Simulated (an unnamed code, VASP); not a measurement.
# Ru: VASP beside the unnamed code

```
CELL_PARAMETERS angstrom
1.35910 0.78468 6.47087
-1.35910 0.78468 6.47087
0.00000 -1.56936 6.47087
ATOMIC_POSITIONS crystal
Ru 0.00000 0.00000 0.00000
Ru 0.22064 0.22064 0.22064
Ru 0.77936 0.77936 0.77936
```

Alike in both runs: functional PBE; k mesh 9 × 9 × 9; occupations gaussian, width 0.1 eV; no spin polarisation.

The unnamed code relaxed the structure, and its values are those at the end. VASP's run is a single point on that final structure, the one shown.

|  | VASP | unnamed code |
| --- | --- | --- |
| version | VASP 6.6.1 | unnamed code |
| potentials or method | VASP PAW PBE potentials, release 64 (Ru_pv) | scalar-relativistic, plane waves, PAW |
| plane-wave cutoff (eV) | 520 | 420 |
| valence electrons in the cell | 42 | 48 |

```tsv
	VASP	unnamed code	unnamed code less VASP
gap on the k mesh at the Fermi level (eV)	none	none	-
pressure (GPa)	0.0	0.1	+0.09
rms of the force components (eV/Å)	0.000	0.003	+0.0032
```

A gap of «none» marks a metal or a gap that the smearing closes. VASP's potentials hold 42 valence electrons a cell and the unnamed code's 48, so a difference there can come from the potentials and not from the codes.
